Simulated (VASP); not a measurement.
Set up this calculation in VASP 6.6.1, as the native input.

```
Task                   : relaxation of cell and atoms
Functional             : PBEsol
Potentials or basis    : VASP PAW PBE potentials, release 64 (Zr_sv, N)
Cutoff                 : 600 eV
k mesh                 : 21 × 21 × 21
Occupations            : fermi-dirac, width 0.1 eV
Spin                   : no spin polarisation
Dipole correction      : no
Further INCAR settings : ALGO = Normal; EDIFF = 1e-07; IBRION = 2; EDIFFG = -0.02; NSW = 100; ISIF = 3
```

The structure of ZrN lies in POSCAR:

```
ZrN
1.0
    0.0000000000      2.3000000000      2.3000000000
    2.3000000000      0.0000000000      2.3000000000
    2.3000000000      2.3000000000      0.0000000000
Zr N
1 1
Direct
    0.5000000000      0.5000000000      0.5000000000
    0.0000000000      0.0000000000      0.0000000000
```

These files were run (other wordings do the same):

INCAR

```
  ALGO = Normal
  EDIFF = 1E-7
  EDIFFG = -0.02
  ENCUT = 600
  GGA = PS
  GGA_COMPAT = F
  IBRION = 2
  ISIF = 3
  ISMEAR = -1
  LASPH = T
  LCHARG = F
  LREAL = F
  LWAVE = F
  NELM = 120
  NELMIN = 4
  NSW = 100
  PREC = Accurate
  SIGMA = 0.1
```

KPOINTS

```
k-points
0
Gamma
  21 21 21
```

Potentials or basis: VASP PAW PBE potentials, release 64 (Zr_sv, N).

Run with:

```console
$ cat potpaw_PBE.64/Zr_sv/POTCAR potpaw_PBE.64/N/POTCAR > POTCAR
$ mpirun -np 1 vasp_std > vasp.out
```

Results of the run:

```
Relaxed volume                        : 11.81 Å³/atom
Relaxed cell                          : a = 3.221 Å, b = 3.221 Å, c = 3.221 Å, α = 60.00°, β = 60.00°, γ = 60.00°
Space group after relaxing (to 0.1 Å) : Fm-3m (No. 225)
Energy gained by relaxing             : 8.7 meV/atom
Ionic steps                           : 3
Pressure after relaxing               : -0.1 GPa
Band gap on the k mesh                : zero (an odd number of electrons rules out a gap without spin polarisation)
```

Caveat: the PAW data sets were made with another functional, which shifts forces and pressure a little; an odd number of electrons without spin polarisation forces a metal; a magnetic or distorted state may lie lower.

It took 8 min on 1 thread of Oxide Virtual Turin-like Processor, with other jobs on the host, peak memory 0.23 GiB.
